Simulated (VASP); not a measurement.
TaC:

```
Ta C
1.0
     0.00000    2.26660    2.26660
     2.26660    0.00000    2.26660
     2.26660    2.26660    0.00000
Ta C
1 1
Direct
  0.00000 0.00000 0.00000
  0.50000 0.50000 0.50000
```

Base run:

| Quantity | Value |
| --- | --- |
| Program | VASP 6.6.1 |
| Functional | revPBE |
| Potentials or basis | VASP PAW PBE potentials, release 64 (Ta_pv, C) |
| Cutoff | 600 eV |
| k mesh | 10 × 10 × 10 |
| Occupations | fermi-dirac, width 0.05 eV |
| Spin | no spin polarisation |

Its results: band gap on the k mesh zero (an odd number of electrons rules out a gap without spin polarisation); pressure -8.3 GPa.

Problem. The run is repeated on the same cell with these changes: functional from revPBE to PBE. What comes out?

Solution. Band gap on the k mesh zero (an odd number of electrons rules out a gap without spin polarisation); pressure -11.1 GPa.

PBE binds more tightly than revPBE, so the same cell stands under less pressure.

Caveats: the cell stands under tension; spin-orbit coupling is left out, which moves the levels of the heavy elements; the PAW data sets were made with another functional, which shifts forces and pressure a little (at least some runs).

Wall time of the runs with 2 atoms in the input: revPBE single point, 11 s on one MPI rank of Intel Xeon Platinum 8488C (Sapphire Rapids); PBE single point, 28 s on one MPI rank of Intel Xeon Platinum 8375C (Ice Lake). Launch command: `mpirun -np 1 vasp_std > vasp.out`. Each time covers all that its run computed. The hosts were shared, so the times are rough.
